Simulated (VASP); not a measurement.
VPbF3:

```
Pb V F
1.0
     4.00308    0.00000    0.00000
     0.00000    4.00308    0.00000
     0.00000    0.00000    4.92168
Pb V F
1 1 3
Direct
  0.00000 0.00000 0.00000
  0.50000 0.50000 0.56680
  0.50000 0.50000 0.21020
  0.50000 0.00000 0.68890
  0.00000 0.50000 0.68890
```

```yaml
Program: VASP 6.6.1
Task: relaxation of cell and atoms
Functional: r2SCAN
Potentials_or_basis: VASP PAW PBE potentials, release 64 (Pb_d, V_sv, F)
Cutoff: 660 eV
k_mesh: 8 × 8 × 7
Occupations: fermi-dirac, width 0.1 eV
Spin: no spin polarisation
Hubbard_terms: V d U = 3.77 eV
```

At the start: pressure 10.5 GPa; volume 15.77 Å³/atom.

Q: Where does the relaxation end?

A: Over 45 steps the energy falls by 251.9 meV/atom and the volume is 19.35 Å³/atom (+22.7 %); space group P4mm (No. 99, to 0.1 Å) before and after.

Step by step:
```tsv
step	energy change (eV)	largest force (eV/Å)	pressure (GPa)	volume (Å³)
1	0.0000	3.0931	10.54	78.87
3	-0.4322	0.7802	0.08	85.47
5	-0.5722	0.2558	-2.04	87.43
7	-0.5869	0.4023	-2.67	88.53
9	-0.6626	0.3944	0.28	85.18
11	-0.6811	0.3274	0.72	84.91
13	-0.7104	0.7400	0.21	86.15
15	-0.9549	1.2602	-1.33	91.72
17	-1.1525	0.8648	-2.40	96.55
19	-1.1841	0.3218	-1.83	97.12
21	-1.1955	0.2938	-0.98	96.36
23	-1.2104	0.2725	0.36	94.47
25	-1.2245	0.4848	-0.23	95.20
27	-1.2316	0.2427	-0.46	95.28
29	-1.2350	0.3164	-0.29	95.08
31	-1.2403	0.1509	0.76	94.17
33	-1.2510	0.1302	0.31	95.46
35	-1.2543	0.1326	-0.09	96.65
37	-1.2554	0.1120	0.07	96.72
39	-1.2581	0.0695	-0.19	97.34
41	-1.2586	0.0470	-0.08	97.08
43	-1.2589	0.0521	0.16	96.77
45	-1.2595	0.0121	-0.01	96.76
```

Final structure:
```
CELL_PARAMETERS angstrom
3.86659 0.00000 0.00000
0.00000 3.86659 0.00000
0.00000 0.00000 6.47178
ATOMIC_POSITIONS crystal
Pb 0.00000 0.00000 0.00518
V 0.50000 0.50000 0.58168
F 0.50000 0.50000 0.30251
F 0.50000 0.00000 0.63272
F 0.00000 0.50000 0.63272
```

Caveat: the volume moved by over 15 % at a fixed basis, so the end points are rough; the PAW data sets were made with another functional, which shifts forces and pressure a little; the run has no spin polarisation; U without spin polarisation on a metal has little footing.

Time and hardware: the r2SCAN+U cell relaxation behind this (5 atoms in its input) took 88 min of wall time on 4 MPI ranks of Intel Xeon 6975P-C (Granite Rapids). Command: `mpirun -np 4 vasp_std > vasp.out`. The host was shared with other jobs.
